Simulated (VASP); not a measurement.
# InAs in VASP: notebook

The runs below take InAs through single point, with PBE+D3(BJ).

Program: VASP 6.6.1. These are calculated values, not measurements. Logs are shortened: lines on timing, memory, paths and dates and some standing lists are left out, and cuts for length are marked.

**1. The cell of the first run**

The cell holds a slab with vacuum, 2 atoms: a = 4.119 Å, b = 4.119 Å, c = 28.000 Å, α = 90.00°, β = 90.00°, γ = 120.00°.

**2. Single point, PBE+D3(BJ)**

The input, INCAR:

```
SYSTEM = InAs
PREC     = Accurate       ! precision mode
ENCUT    = 400            ! plane-wave cutoff, eV
EDIFF    = 1E-6           ! SCF threshold, eV
ISMEAR   = 0              ! smearing method
SIGMA    = 0.01           ! smearing width, eV
LREAL    = .FALSE.        ! projectors in reciprocal space
LASPH    = .TRUE.         ! aspherical terms in the spheres
NELM     = 120            ! most SCF steps
ALGO     = Normal         ! electronic algorithm
ISIF     = 2              ! what is computed and relaxed
LWAVE    = .FALSE.        ! write WAVECAR
LCHARG   = .FALSE.        ! write CHGCAR
LDIPOL   = .TRUE.       
IDIPOL   = 3            
DIPOL    = 0.5 0.5 0.500
GGA      = PE             ! functional
IVDW     = 12             ! dispersion correction
NBANDS   = 16             ! bands
GGA_COMPAT= .FALSE.      
NELMDL   = -8
```

The input, KPOINTS:

```
regular mesh
0
G
  9 9 1
  0 0 0
```

The input, POSCAR:

```
InAs
1.0
    4.1190000000      0.0000000000      0.0000000000
   -2.0595000000      3.5671586382      0.0000000000
    0.0000000000      0.0000000000     28.0000000000
In As
1 1
Direct
    0.3333333333      0.6666666667      0.5051250000
    0.6666666667      0.3333333333      0.4948750000
```

Potentials or basis: VASP PAW PBE potentials, release 64 (In_d, As).

The run is started by

```bash
$ cat potpaw_PBE.64/In_d/POTCAR potpaw_PBE.64/As/POTCAR > POTCAR
$ mpirun -np 1 vasp_std > vasp.out
```

OUTCAR:

```text
SYSTEM = InAs
   PREC = Accurate
   ENCUT = 400
   EDIFF = 1E-6
   ISMEAR = 0
   LREAL = .FALSE.
   LASPH = .TRUE.
   NELM = 120
   ISIF = 2
   GGA = PE
   IVDW = 12
   NELMDL = -8
 IVDW          = 12

 ion  position               nearest neighbor table
   1  0.333  0.667  0.505-   2 2.40   2 2.40   2 2.40
   2  0.667  0.333  0.495-   1 2.40   1 2.40   1 2.40

  LATTYP: Found a hexagonal cell.
 ALAT       =     4.1190000000
 C/A-ratio  =     6.7977664482

  Lattice vectors:

 A1 = (   4.1190000000,   0.0000000000,   0.0000000000)
 A2 = (  -2.0595000000,   3.5671586382,   0.0000000000)
 A3 = (   0.0000000000,   0.0000000000,  28.0000000000)

Analysis of symmetry for initial positions (statically):
=====================================================================
 Subroutine PRICEL returns:
 Original cell was already a primitive cell.

 Routine SETGRP: Setting up the symmetry group for a
 hexagonal supercell.

 Subroutine GETGRP returns: Found  6 space group operations
 (whereof  6 operations were pure point group operations)
 out of a pool of 24 trial point group operations.

The static configuration has the point symmetry C_3v.

Analysis of symmetry for dynamics (positions and initial velocities):
=====================================================================
 Subroutine PRICEL returns:
 Original cell was already a primitive cell.

 Routine SETGRP: Setting up the symmetry group for a
 hexagonal supercell.

 Subroutine GETGRP returns: Found  6 space group operations
 (whereof  6 operations were pure point group operations)
 out of a pool of 24 trial point group operations.

The dynamic configuration has the point symmetry C_3v.

 Subroutine INISYM returns: Found  6 space group operations
 (whereof  6 operations are pure point group operations),
 and found     1 'primitive' translations

----------------------------------------------------------------------------------------

                                     Primitive cell

  volume of cell :     411.4075

  direct lattice vectors                    reciprocal lattice vectors
     4.119000000  0.000000000  0.000000000     0.242777373  0.140167582  0.000000000
    -2.059500000  3.567158638  0.000000000     0.000000000  0.280335163  0.000000000
     0.000000000  0.000000000 28.000000000     0.000000000  0.000000000  0.035714286

  length of vectors
     4.119000000  4.119000000 28.000000000     0.280335163  0.280335163  0.035714286

  position of ions in fractional coordinates (direct lattice)
     0.333333333  0.666666667  0.505125000
     0.666666667  0.333333333  0.494875000

  ion indices of the primitive-cell ions
   primitive index   ion index
                 1           1
                 2           2

----------------------------------------------------------------------------------------

 KPOINTS: regular mesh

Automatic generation of k-mesh.
 Grid dimensions read from file:
 generate k-points for:    9    9    1

 Generating k-lattice:

  Cartesian coordinates                     Fractional coordinates (reciprocal lattice)
     0.026975264  0.015574176  0.000000000     0.111111111  0.000000000  0.000000000
     0.000000000  0.031148351  0.000000000     0.000000000  0.111111111  0.000000000
     0.000000000  0.000000000  0.035714286     0.000000000  0.000000000  1.000000000

  Length of vectors
     0.031148351  0.031148351  0.035714286

  Shift w.r.t. Gamma in fractional coordinates (k-lattice)
     0.000000000  0.000000000  0.000000000

 Subroutine IBZKPT returns following result:
 ===========================================

 Found     12 irreducible k-points:

 Following reciprocal coordinates:
            Coordinates               Weight
  0.000000  0.000000  0.000000      1.000000
  0.111111 -0.000000  0.000000      6.000000
  0.222222 -0.000000  0.000000      6.000000
  0.333333  0.000000  0.000000      6.000000
  0.444444 -0.000000  0.000000      6.000000
  0.111111  0.111111  0.000000      6.000000
  0.222222  0.111111  0.000000     12.000000
  0.333333  0.111111  0.000000     12.000000
  0.444444  0.111111  0.000000      6.000000
  0.222222  0.222222  0.000000      6.000000
  0.333333  0.222222  0.000000     12.000000
  0.333333  0.333333  0.000000      2.000000
   k-points           NKPTS =     12   k-points in BZ     NKDIM =     12   number of bands    NBANDS=     16
   number of dos      NEDOS =    301   number of ions     NIONS =      2
   total plane-waves  NPLWV = 150528
   dimension x,y,z NGX =    28 NGY =   28 NGZ =  192
   dimension x,y,z NGXF=    56 NGYF=   56 NGZF=  384
   ions per type =               1   1
   NGX,Y,Z   is equivalent  to a cutoff of  11.30, 11.30, 11.40 a.u.
   NGXF,Y,Z  is equivalent  to a cutoff of  22.60, 22.60, 22.80 a.u.
 SYSTEM =  InAs
   PREC   = accura    normal or accurate (medium, high low for compatibility)
   ISTART =      0    job   : 0-new  1-cont  2-samecut
   ICHARG =      2    charge: 1-file 2-atom 10-const
   ISPIN  =      1    spin polarized calculation?
   LNONCOLLINEAR =      F non collinear calculations
   LSORBIT =      F    spin-orbit coupling
   LASPH  =      T    aspherical Exc in radial PAW
   ENCUT  =  400.0 eV  29.40 Ry    5.42 a.u.   6.72  6.72 45.66*2*pi/ulx,y,z
   NELM   =    120;   NELMIN=  2; NELMDL= -8     # of ELM steps
   EDIFF  = 0.1E-05   stopping-criterion for ELM
   LREAL  =      F    real-space projection
   EDIFFG = 0.1E-04   stopping-criterion for IOM
   NSW    =      0    number of steps for IOM
   IBRION =     -1    ionic relax: 0-MD 1-quasi-New 2-CG
   NFREE  =      0    steps in history (QN), initial steepest desc. (CG)
   ISIF   =      2    stress and relaxation
   ISYM   =      2    0-nonsym 1-usesym 2-fastsym
   POTIM  = 0.5000    time-step for ionic-motion
   TEBEG  =    0.0;   TEEND  =   0.0 temperature during run
   PSTRESS=    0.0 pullay stress
   NELECT =      18.0000    total number of electrons
   NUPDOWN=      -1.0000    fix difference up-down
   EMIN   =  10.00;   EMAX   =-10.00  energy-range for DOS
   EFERMI =   0.00;   METHOD = LEGACY
   ISMEAR =     0;   SIGMA  =   0.01  broadening in eV -4-tet -1-fermi 0-gaus
   EFERMI_NEDOS =   21; number of points for ismear=-14 and -15
   IALGO  =     38    algorithm
   IMIX   =      4    mixing-type and parameters
     AMIX     =   0.40;   BMIX     =  1.00
     AMIX_MAG =   1.60;   BMIX_MAG =  1.00
  volume/ion in A,a.u.               =     205.70      1388.16
  Fermi-wavevector in a.u.,A,eV,Ry     =   0.576866  1.090119  4.527670  0.332774
  Thomas-Fermi vector in A             =   1.619539
   LORBIT       =      0    0 simple, 1 ext, 2 COOP (PROOUT), +10 PAW based schemes
   GGA     = PE    functional components
   LHFCALC =     F    Hartree Fock is set to
   AEXX    =    0.0000 exact exchange contribution
   IVDW    =    12    specifies the selected vdW correction
   LEPSILON=     F    determine dielectric tensor
   LRPA    =     F    only Hartree local field effects (RPA)
 non-spin polarized calculation
 Gauss-broadening in eV      SIGMA  =   0.01
  energy-cutoff  :      400.00
  volume of cell :      411.41
 maximum number of plane-waves:      7509
 NGX is ok and might be reduce to    28
   NGX = 13   NGY = 13   NGZ = 91

 dipolmoment           0.000000      0.000000      0.000002 electrons x Angstroem

 number of electron      17.9999994 magnetization

 dipolmoment           0.000000      0.000000     -0.039932 electrons x Angstroem

 Free energy of the ion-electron system (eV)
  ---------------------------------------------------
  ext. energy  EPLUGINS =         0.00000000
  ---------------------------------------------------
  free energy    TOTEN  =        -6.41151436 eV

  energy without entropy =       -6.41151436  energy(sigma->0) =       -6.41151436

 E-fermi :  -3.6924     XC(G=0):  -1.6104

 val. band max:       -3.7636603143   @ k =   0.3333   0.3333   0.0000
 cond. band min:      -2.7140973624   @ k =   0.0000   0.0000   0.0000
 fundamental gap:      1.0495629519
 Fermi energy:        -3.6924019853

 k-point     1 :       0.0000    0.0000    0.0000
  band No.  band energies     occupation
      1     -18.4018      2.00000
      2     -18.2373      2.00000
      3     -18.2373      2.00000
      4     -18.0094      2.00000
      5     -18.0094      2.00000
      6     -14.9292      2.00000
[... 8 lines left out ...]
     15       1.3980      0.00000
     16       1.6632      0.00000

 k-point     2 :       0.1111   -0.0000    0.0000
  band No.  band energies     occupation
      1     -18.4044      2.00000
      2     -18.2254      2.00000
      3     -18.2234      2.00000
      4     -18.0143      2.00000
      5     -18.0099      2.00000
      6     -14.8211      2.00000
[... 8 lines left out ...]
     15       1.7577      0.00000
     16       1.9888      0.00000

 k-point     3 :       0.2222   -0.0000    0.0000
  band No.  band energies     occupation
      1     -18.4174      2.00000
      2     -18.1904      2.00000
      3     -18.1880      2.00000
      4     -18.0263      2.00000
      5     -18.0109      2.00000
      6     -14.5055      2.00000
[... 8 lines left out ...]
     15       2.1674      0.00000
     16       2.4082      0.00000

 k-point     4 :       0.3333    0.0000    0.0000
  band No.  band energies     occupation
      1     -18.4378      2.00000
      2     -18.1480      2.00000
      3     -18.1479      2.00000
      4     -18.0391      2.00000
      5     -18.0110      2.00000
      6     -14.0358      2.00000
[... 8 lines left out ...]
     15       3.0527      0.00000
     16       3.1421      0.00000
[... 96 lines left out ...]
 k-point    10 :       0.2222    0.2222    0.0000
  band No.  band energies     occupation
      1     -18.4283      2.00000
      2     -18.1647      2.00000
      3     -18.1162      2.00000
      4     -18.0407      2.00000
      5     -18.0156      2.00000
      6     -13.7803      2.00000
[... 8 lines left out ...]
     15       2.8892      0.00000
     16       3.1653      0.00000

 k-point    11 :       0.3333    0.2222    0.0000
  band No.  band energies     occupation
      1     -18.4298      2.00000
      2     -18.1406      2.00000
      3     -18.1108      2.00000
      4     -18.0436      2.00000
      5     -18.0193      2.00000
      6     -13.4089      2.00000
[... 8 lines left out ...]
     15       3.8132      0.00000
     16       4.0133      0.00000

 k-point    12 :       0.3333    0.3333    0.0000
  band No.  band energies     occupation
      1     -18.4234      2.00000
      2     -18.1301      2.00000
      3     -18.1180      2.00000
      4     -18.0419      2.00000
      5     -18.0244      2.00000
      6     -13.2629      2.00000
[... 8 lines left out ...]
     15       4.2469      0.00000
     16       4.3402      0.00000

------------------------ aborting loop because EDIFF is reached ----------------------------------------

 vacuum level on the upper side and lower side of the slab       (xc-potential included)        -0.246         0.235

 Edisp (eV)   -0.30248

 E8    (eV) :    -0.1494

  FORCE on cell =-STRESS in cart. coord.  units (eV):
  Direction    XX          YY          ZZ          XY          YZ          ZX
  --------------------------------------------------------------------------------------
  -------------------------------------------------------------------------------------
  Total       6.16678     6.16678     0.17079     0.00000     0.00000    -0.00000
  in kB      24.01579    24.01579     0.66513     0.00000     0.00000    -0.00000
  external pressure =       16.23 kB  Pullay stress =        0.00 kB

 VOLUME and BASIS-vectors are now :
 -----------------------------------------------------------------------------
  energy-cutoff  :      400.00
  volume of cell :      411.41
      direct lattice vectors                 reciprocal lattice vectors
     4.119000000  0.000000000  0.000000000     0.242777373  0.140167582  0.000000000
    -2.059500000  3.567158638  0.000000000     0.000000000  0.280335163  0.000000000
     0.000000000  0.000000000 28.000000000     0.000000000  0.000000000  0.035714286

 POSITION                                       TOTAL-FORCE (eV/Angst)
 -----------------------------------------------------------------------------------
     -0.00000      2.37811     14.14350        -0.000000     -0.000000      0.667809
      2.05950      1.18905     13.85650         0.000000      0.000000     -0.667809
 -----------------------------------------------------------------------------------
    total drift:                               -0.000001      0.000001     -0.000352

  FREE ENERGIE OF THE ION-ELECTRON SYSTEM (eV)
  ---------------------------------------------------
  free  energy   TOTEN  =        -6.7139920341 eV

  energy  without entropy=       -6.7139920341  energy(sigma->0) =       -6.71399203

 vacuum level on the upper side and lower side of the slab         0.970         1.462
```

It took 1.9 min on 1 thread of Intel Xeon (Emerald Rapids), shared host; peak memory 0.4 GiB.

What came out:

* Free energy: -6.7140 eV
* Largest force: 0.668 eV/Å
* Band gap on the k mesh: 1.05 eV (least direct gap 1.23 eV)
* Dispersion energy per atom: -0.151 eV

Forces in eV/Å, atoms in the order of the input:
```
In   0.000  0.000  0.668
As   0.000  0.000 -0.668
```

Levels at points of the mesh, in eV from the valence-band top:
| k point | band 7 | band 8 | band 9 | band 10 | band 11 | band 12 |
| --- | --- | --- | --- | --- | --- | --- |
| (0.00, 0.00, 0.00) | -2.20 | -0.18 | -0.18 | 1.05 | 3.83 | 4.75 |

Caveat: spin-orbit coupling is left out, which moves the levels of the heavy elements.

(Continued in part 2 of 2.)

The gap in the log of VASP goes by the Fermi energy; the results here count the filled bands.